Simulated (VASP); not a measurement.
# Fe in VASP: single point with r2SCAN

Aim: the single point of Fe with r2SCAN.

Program: VASP 6.6.1. These are calculated values, not measurements. Logs are shortened: lines on timing, memory, paths and dates and some standing lists are left out, and cuts for length are marked.

## 1. The cell of the first run

The cell holds a slab with vacuum, 2 atoms: a = 2.865 Å, b = 2.865 Å, c = 12.290 Å, α = 90.00°, β = 90.00°, γ = 90.00°.

## 2. Single point, r2SCAN, collinear spin, ferromagnetic start

File POSCAR:

```
Fe
1.0
    2.8654499046      0.0000000000      0.0000000000
    0.0000000000      2.8654499046      0.0000000000
    0.0000000000      0.0000000000     12.2898000000
Fe
2
Direct
    0.2500000000      0.2500000000      0.4475274879
    0.7500000000      0.7500000000      0.5524725121
```

File INCAR.step1:

```
PREC = Accurate
ENCUT = 520
ISMEAR = -1
SIGMA = 0.08
LREAL = F
LASPH = T
NELM = 150
ISPIN = 2
MAGMOM = 2.5 2.5
LMAXMIX = 4
LDIPOL = T
IDIPOL = 3
DIPOL = 0.5 0.5 0.500
NBANDS = 19
GGA = PE
ALGO = Normal
EDIFF = 1E-4
LWAVE = T
LCHARG = F
```

File INCAR.step2:

```
PREC = Accurate
ENCUT = 520
EDIFF = 1E-6
ISMEAR = -1
SIGMA = 0.08
LREAL = F
LASPH = T
NELM = 150
ALGO = Normal
ISIF = 2
LWAVE = F
LCHARG = F
ISPIN = 2
MAGMOM = 2.5 2.5
LORBIT = 11
LMAXMIX = 4
LDIPOL = T
IDIPOL = 3
DIPOL = 0.5 0.5 0.500
METAGGA = R2SCAN
LMIXTAU = T
NBANDS = 19
ISTART = 1
```

File KPOINTS:

```
regular mesh
0
Gamma
  11 11 1
```

Potentials or basis: VASP PAW PBE potentials, release 64 (Fe).

Launch:

```bash
$ cat potpaw_PBE.64/Fe/POTCAR > POTCAR
$ cp INCAR.step1 INCAR
$ mpirun -np 1 vasp_std > vasp.out
$ cp INCAR.step2 INCAR
$ mpirun -np 1 vasp_std > vasp.out
```

OUTCAR:

```text
PREC = Accurate
   ENCUT = 520
   EDIFF = 1E-6
   ISMEAR = -1
   LREAL = F
   LASPH = T
   NELM = 150
   ISIF = 2
   ISPIN = 2
   LORBIT = 11
   METAGGA = R2SCAN
   ISTART = 1

 ion  position               nearest neighbor table
   1  0.250  0.250  0.448-   2 2.40   2 2.40   2 2.40   2 2.40
   2  0.750  0.750  0.552-   1 2.40   1 2.40   1 2.40   1 2.40

  LATTYP: Found a simple tetragonal cell.
 ALAT       =     2.8654499046
 C/A-ratio  =     4.2889599920

  Lattice vectors:

 A1 = (   2.8654499046,   0.0000000000,   0.0000000000)
 A2 = (   0.0000000000,   2.8654499046,   0.0000000000)
 A3 = (   0.0000000000,   0.0000000000,  12.2898000000)

Analysis of symmetry for initial positions (statically):
=====================================================================
 Subroutine PRICEL returns:
 Original cell was already a primitive cell.

 Routine SETGRP: Setting up the symmetry group for a
 simple tetragonal supercell.

 Subroutine GETGRP returns: Found 16 space group operations
 (whereof  4 operations were pure point group operations)
 out of a pool of 16 trial point group operations.

The static configuration has the point symmetry C_2h.
 The point group associated with its full space group is D_4h.

Analysis of symmetry for dynamics (positions and initial velocities):
=====================================================================
 Subroutine PRICEL returns:
 Original cell was already a primitive cell.

 Routine SETGRP: Setting up the symmetry group for a
 simple tetragonal supercell.

 Subroutine GETGRP returns: Found 16 space group operations
 (whereof  4 operations were pure point group operations)
 out of a pool of 16 trial point group operations.

The dynamic configuration has the point symmetry C_2h.
 The point group associated with its full space group is D_4h.

Analysis of structural, dynamic, and magnetic symmetry:
=====================================================================
 Subroutine PRICEL returns:
 Original cell was already a primitive cell.

 Routine SETGRP: Setting up the symmetry group for a
 simple tetragonal supercell.

 Subroutine GETGRP returns: Found 16 space group operations
 (whereof  4 operations were pure point group operations)
 out of a pool of 16 trial point group operations.

The overall configuration has the point symmetry C_2h.
 The point group associated with its full space group is D_4h.

 Subroutine INISYM returns: Found 16 space group operations
 (whereof  4 operations are pure point group operations),
 and found     1 'primitive' translations

----------------------------------------------------------------------------------------

                                     Primitive cell

  volume of cell :     100.9091

  direct lattice vectors                    reciprocal lattice vectors
     2.865449905  0.000000000  0.000000000     0.348985337  0.000000000  0.000000000
     0.000000000  2.865449905  0.000000000     0.000000000  0.348985337  0.000000000
     0.000000000  0.000000000 12.289800000     0.000000000  0.000000000  0.081368289

  length of vectors
     2.865449905  2.865449905 12.289800000     0.348985337  0.348985337  0.081368289

  position of ions in fractional coordinates (direct lattice)
     0.250000000  0.250000000  0.447527488
     0.750000000  0.750000000  0.552472512

  ion indices of the primitive-cell ions
   primitive index   ion index
                 1           1
                 2           2

----------------------------------------------------------------------------------------

 KPOINTS: regular mesh

Automatic generation of k-mesh.
 Grid dimensions read from file:
 generate k-points for:   11   11    1

 Generating k-lattice:

  Cartesian coordinates                     Fractional coordinates (reciprocal lattice)
     0.031725940  0.000000000  0.000000000     0.090909091  0.000000000  0.000000000
     0.000000000  0.031725940  0.000000000     0.000000000  0.090909091  0.000000000
     0.000000000  0.000000000  0.081368289     0.000000000  0.000000000  1.000000000

  Length of vectors
     0.031725940  0.031725940  0.081368289

  Shift w.r.t. Gamma in fractional coordinates (k-lattice)
     0.000000000  0.000000000  0.000000000

 Subroutine IBZKPT returns following result:
 ===========================================

 Found     21 irreducible k-points:

 Following reciprocal coordinates:
            Coordinates               Weight
  0.000000  0.000000  0.000000      1.000000
  0.090909  0.000000  0.000000      4.000000
  0.181818  0.000000  0.000000      4.000000
  0.272727  0.000000  0.000000      4.000000
  0.363636  0.000000  0.000000      4.000000
  0.454545  0.000000  0.000000      4.000000
[... 13 lines left out ...]
  0.454545  0.363636  0.000000      8.000000
  0.454545  0.454545  0.000000      4.000000
   k-points           NKPTS =     21   k-points in BZ     NKDIM =     21   number of bands    NBANDS=     19
   number of dos      NEDOS =    301   number of ions     NIONS =      2
   total plane-waves  NPLWV =  55296
   dimension x,y,z NGX =    24 NGY =   24 NGZ =   96
   dimension x,y,z NGXF=    48 NGYF=   48 NGZF=  192
   ions per type =               2
   NGX,Y,Z   is equivalent  to a cutoff of  13.92, 13.92, 12.99 a.u.
   NGXF,Y,Z  is equivalent  to a cutoff of  27.85, 27.85, 25.97 a.u.
 SYSTEM =  unknown system
   PREC   = accura    normal or accurate (medium, high low for compatibility)
   ISTART =      1    job   : 0-new  1-cont  2-samecut
   ICHARG =      0    charge: 1-file 2-atom 10-const
   ISPIN  =      2    spin polarized calculation?
   LNONCOLLINEAR =      F non collinear calculations
   LSORBIT =      F    spin-orbit coupling
   LASPH  =      T    aspherical Exc in radial PAW
   ENCUT  =  520.0 eV  38.22 Ry    6.18 a.u.   5.33  5.33 22.85*2*pi/ulx,y,z
   NELM   =    150;   NELMIN=  2; NELMDL=  0     # of ELM steps
   EDIFF  = 0.1E-05   stopping-criterion for ELM
   LREAL  =      F    real-space projection
   EDIFFG = 0.1E-04   stopping-criterion for IOM
   NSW    =      0    number of steps for IOM
   IBRION =     -1    ionic relax: 0-MD 1-quasi-New 2-CG
   NFREE  =      0    steps in history (QN), initial steepest desc. (CG)
   ISIF   =      2    stress and relaxation
   ISYM   =      2    0-nonsym 1-usesym 2-fastsym
   POTIM  = 0.5000    time-step for ionic-motion
   TEBEG  =    0.0;   TEEND  =   0.0 temperature during run
   PSTRESS=    0.0 pullay stress
   NELECT =      16.0000    total number of electrons
   NUPDOWN=      -1.0000    fix difference up-down
   EMIN   =  10.00;   EMAX   =-10.00  energy-range for DOS
   EFERMI =   0.00;   METHOD = LEGACY
   ISMEAR =    -1;   SIGMA  =   0.08  broadening in eV -4-tet -1-fermi 0-gaus
   EFERMI_NEDOS =   21; number of points for ismear=-14 and -15
   IALGO  =     38    algorithm
   IMIX   =      4    mixing-type and parameters
     AMIX     =   0.40;   BMIX     =  1.00
     AMIX_MAG =   1.60;   BMIX_MAG =  1.00
  volume/ion in A,a.u.               =      50.45       340.48
  Fermi-wavevector in a.u.,A,eV,Ry     =   0.886077  1.674442 10.682369  0.785132
  Thomas-Fermi vector in A             =   2.007195
   LORBIT       =     11    0 simple, 1 ext, 2 COOP (PROOUT), +10 PAW based schemes
   METAGGA = R2SCAN    functional components
   LHFCALC =     F    Hartree Fock is set to
   AEXX    =    0.0000 exact exchange contribution
   IVDW    =     0    specifies the selected vdW correction
   LEPSILON=     F    determine dielectric tensor
   LRPA    =     F    only Hartree local field effects (RPA)
 spin polarized calculation
  energy-cutoff  :      520.00
  volume of cell :      100.91
 maximum number of plane-waves:      2747
 NGX is ok and might be reduce to    24
   NGX = 11   NGY = 11   NGZ = 45

 number of electron      15.9999991 magnetization       6.2391018

 dipolmoment           0.000000      0.000000      0.000000 electrons x Angstroem

 Free energy of the ion-electron system (eV)
  ---------------------------------------------------
  ext. energy  EPLUGINS =         0.00000000
  ---------------------------------------------------
  free energy    TOTEN  =       -26.29034076 eV

  energy without entropy =      -26.25050234  energy(sigma->0) =      -26.27042155

 E-fermi :  -1.3622     XC(G=0):  -4.8205

 val. band max:       -1.4029370729   @ k =   0.3636   0.3636   0.0000
 cond. band min:      -1.3190497740   @ k =   0.1818   0.0000   0.0000
 fundamental gap:      0.0838872990
 Fermi energy:        -1.3622244346

 spin component 1

 k-point     1 :       0.0000    0.0000    0.0000
  band No.  band energies     occupation
      1      -8.1370      1.00000
      2      -6.5831      1.00000
      3      -6.3397      1.00000
      4      -4.8931      1.00000
      5      -4.8931      1.00000
      6      -4.5047      1.00000
[... 11 lines left out ...]
     18      10.7071      0.00000
     19      10.7071      0.00000

 k-point     2 :       0.0909    0.0000    0.0000
  band No.  band energies     occupation
      1      -7.9732      1.00000
      2      -6.5448      1.00000
      3      -6.2808      1.00000
      4      -4.9147      1.00000
      5      -4.9135      1.00000
      6      -4.6205      1.00000
[... 11 lines left out ...]
     18       9.1587      0.00000
     19      10.9543      0.00000

 k-point     3 :       0.1818    0.0000    0.0000
  band No.  band energies     occupation
      1      -7.5136      1.00000
      2      -6.5176      1.00000
      3      -6.0400      1.00000
      4      -4.9788      1.00000
      5      -4.9137      1.00000
      6      -4.8431      1.00000
[... 367 lines left out ...]
  band No.  band energies     occupation
      1      -5.9751      1.00000
      2      -5.8859      1.00000
      3      -5.6703      1.00000
      4      -5.5908      1.00000
      5      -4.6975      1.00000
      6      -4.5234      1.00000
[... 11 lines left out ...]
     18       8.9974      0.00000
     19       9.0502      0.00000

 k-point    21 :       0.4545    0.4545    0.0000
  band No.  band energies     occupation
      1      -5.9547      1.00000
      2      -5.8580      1.00000
      3      -5.8183      1.00000
      4      -5.7235      1.00000
      5      -4.4638      1.00000
      6      -4.3677      1.00000
[... 11 lines left out ...]
     18       8.6826      0.00000
     19       8.9330      0.00000
 Fermi energy:        -1.3622244346

 spin component 2

 k-point     1 :       0.0000    0.0000    0.0000
  band No.  band energies     occupation
      1      -8.3137      1.00000
      2      -4.2561      1.00000
      3      -3.2014      1.00000
      4      -1.1399      0.05843
      5      -1.0923      0.03313
      6      -1.0923      0.03312
[... 11 lines left out ...]
     18      11.5765      0.00000
     19      11.5766      0.00000

 k-point     2 :       0.0909    0.0000    0.0000
  band No.  band energies     occupation
      1      -8.1423      1.00000
      2      -4.1533      1.00000
      3      -3.1873      1.00000
      4      -1.2497      0.19679
      5      -1.1593      0.07332
      6      -1.1520      0.06735
[... 11 lines left out ...]
     18      10.2415      0.00000
     19      11.8619      0.00000

 k-point     3 :       0.1818    0.0000    0.0000
  band No.  band energies     occupation
      1      -7.6415      1.00000
      2      -3.9137      1.00000
      3      -3.1083      1.00000
      4      -1.4924      0.83577
      5      -1.3190      0.36826
      6      -1.0916      0.03283
[... 368 lines left out ...]
      1      -3.7955      1.00000
      2      -3.4860      1.00000
      3      -3.0695      1.00000
      4      -3.0411      1.00000
      5      -0.9792      0.00826
      6      -0.6894      0.00022
[... 11 lines left out ...]
     18       9.5154      0.00000
     19      10.0289      0.00000

 k-point    21 :       0.4545    0.4545    0.0000
  band No.  band energies     occupation
      1      -3.7114      1.00000
      2      -3.6259      1.00000
      3      -3.0331      1.00000
      4      -3.0105      1.00000
      5      -0.6866      0.00021
      6      -0.5743      0.00005
[... 11 lines left out ...]
     18       9.4369      0.00000
     19       9.9651      0.00000

------------------------ aborting loop because EDIFF is reached ----------------------------------------

 vacuum level on the upper side and lower side of the slab       (xc-potential included)        -0.092        -0.092

  FORCE on cell =-STRESS in cart. coord.  units (eV):
  Direction    XX          YY          ZZ          XY          YZ          ZX
  --------------------------------------------------------------------------------------
  -------------------------------------------------------------------------------------
  Total       -1.9584444     -1.9584444     -0.0370854     -0.0000000     -0.0000000      0.0000000
  in kB      -31.0950581    -31.0950581     -0.5888212     -0.0000000     -0.0000000      0.0000000
  external PRESSURE =     -20.9263125 kB  Pullay stress =       0.0000000 kB

 VOLUME and BASIS-vectors are now :
 -----------------------------------------------------------------------------
  energy-cutoff  :      520.00
  volume of cell :      100.91
      direct lattice vectors                 reciprocal lattice vectors
     2.865449905  0.000000000  0.000000000     0.348985337  0.000000000  0.000000000
     0.000000000  2.865449905  0.000000000     0.000000000  0.348985337  0.000000000
     0.000000000  0.000000000 12.289800000     0.000000000  0.000000000  0.081368289

 POSITION                                       TOTAL-FORCE (eV/Angst)
 -----------------------------------------------------------------------------------
      0.71636      0.71636      5.50002        -0.000000     -0.000000      0.026757
      2.14909      2.14909      6.78978         0.000000      0.000000     -0.026757
 -----------------------------------------------------------------------------------
    total drift:                                0.000000     -0.000000     -0.000000

  FREE ENERGIE OF THE ION-ELECTRON SYSTEM (eV)
  ---------------------------------------------------
  free  energy   TOTEN  =       -26.2903407551 eV

  energy  without entropy=      -26.2505023437  energy(sigma->0) =      -26.27042155

 vacuum level on the upper side and lower side of the slab         2.230         2.230

 total charge

# of ion       s       p       d       tot
------------------------------------------
    1        0.472   0.375   6.122   6.969
    2        0.472   0.375   6.122   6.969
--------------------------------------------------
tot          0.945   0.751  12.244  13.939

 magnetization (x)

# of ion       s       p       d       tot
------------------------------------------
    1        0.009  -0.049   3.072   3.032
    2        0.009  -0.049   3.072   3.032
--------------------------------------------------
tot          0.018  -0.098   6.144   6.064
```

It took 5.6 min on 1 thread of Intel Xeon Platinum 8259CL at 2.50GHz (Skylake/Cascade Lake), shared host; peak memory 0.31 GiB.

Results:

```
Free energy                                           : -26.2903 eV
Largest force                                         : 0.027 eV/Å
Net moment                                            : 6.24 μB per cell
Site moments                                          : Fe +3.03 μB
Valence electrons inside the program's atomic spheres : Fe 6.97
```

Forces on the atoms (eV/Å):
```
Fe   0.000  0.000  0.027
Fe   0.000  0.000 -0.027
```

Levels at points of the mesh, in eV from the Fermi level:
Spin up:
```tsv
k point	band 7	band 8	band 9	band 10	band 11	band 12	band 13	band 14	band 15	band 16
(0.00, 0.00, 0.00)	-3.05	-2.98	-2.45	-2.45	-1.90	-1.55	1.97	4.46	4.65	8.71
```
Spin down:
```
           k point  band 2  band 3  band 4  band 5  band 6  band 7  band 8  band 9
(0.00, 0.00, 0.00)   -2.89   -1.84    0.22    0.27    0.27    0.37    0.79    1.52
```

Caveat: the PAW data sets were made with another functional, which shifts forces and pressure a little.
